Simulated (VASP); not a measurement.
Crystal: SmTa3Cl2.

```
CELL_PARAMETERS angstrom
4.78891 -0.02028 -0.01577
-2.41201 4.20593 0.02799
-0.02110 0.03106 6.50742
ATOMIC_POSITIONS crystal
Sm 0.02452 0.01976 0.98996
Ta 0.30850 0.66289 0.53188
Ta 0.67411 0.34718 0.44137
Ta 0.98491 0.00174 0.52085
Cl 0.33581 0.66075 0.94966
Cl 0.67216 0.30768 0.06627
```

```yaml
Program: VASP 6.6.1
Task: relaxation of cell and atoms
Functional: PBE
Potentials_or_basis: VASP PAW PBE potentials, release 64 (Sm_3, Ta_pv, Cl), 4f in core
Cutoff: 500 eV
k_mesh: 6 × 6 × 4
Occupations: gaussian, width 0.2 eV
Spin: no spin polarisation
```

At the start: pressure 3.6 GPa; volume 21.79 Å³/atom.

Q: How do energy, volume and symmetry change on relaxing?

A: Over 24 steps the energy falls by 94.1 meV/atom and the volume is 22.33 Å³/atom (+2.5 %); space group P1 (No. 1, to 0.1 Å) before, P-3m1 (No. 164, to 0.1 Å).

Step by step:
```tsv
step	energy change (eV)	largest force (eV/Å)	pressure (GPa)	volume (Å³)
1	0.0000	1.9552	3.59	130.75
2	-0.2804	0.7694	-5.00	140.11
3	-0.3073	1.0518	-3.34	137.81
4	-0.5126	0.4117	-0.12	132.97
5	-0.5135	0.4087	0.14	132.66
6	-0.5420	0.2793	0.68	132.48
7	-0.5435	0.2010	0.56	132.52
8	-0.5502	0.1703	-0.36	133.86
9	-0.5505	0.1687	-0.56	134.17
10	-0.5559	0.0939	-0.26	133.96
11	-0.5578	0.0951	0.05	133.75
12	-0.5593	0.0825	0.07	133.82
13	-0.5611	0.0725	0.15	133.99
14	-0.5620	0.0636	0.02	134.19
15	-0.5627	0.0580	-0.18	134.51
16	-0.5627	0.0581	-0.21	134.55
17	-0.5632	0.0502	-0.07	134.37
18	-0.5634	0.0610	0.08	134.18
19	-0.5638	0.0416	0.05	134.20
20	-0.5643	0.0291	0.01	134.22
21	-0.5643	0.0325	0.00	134.23
22	-0.5645	0.0294	-0.06	134.24
23	-0.5646	0.0300	-0.10	134.24
24	-0.5647	0.0197	0.07	133.96
```

Final structure:
```
Sm Ta Cl
1.0
     4.86229   -0.00024    0.00085
    -2.43104    4.21181    0.00192
     0.00059    0.00413    6.54161
Sm Ta Cl
1 3 2
Direct
  0.99985 0.99994 0.99775
  0.33329 0.66654 0.55860
  0.66663 0.33316 0.44293
  0.00031 0.00025 0.49935
  0.33351 0.66688 0.93304
  0.66640 0.33323 0.06834
```

Caveat: the run has no spin polarisation.

The PBE cell relaxation behind this (6 atoms in its input) took 37 min on one MPI rank of Intel Xeon 6975P-C (Granite Rapids). Launch command: `mpirun -np 1 vasp_std > vasp.out`. The host was shared with other jobs.
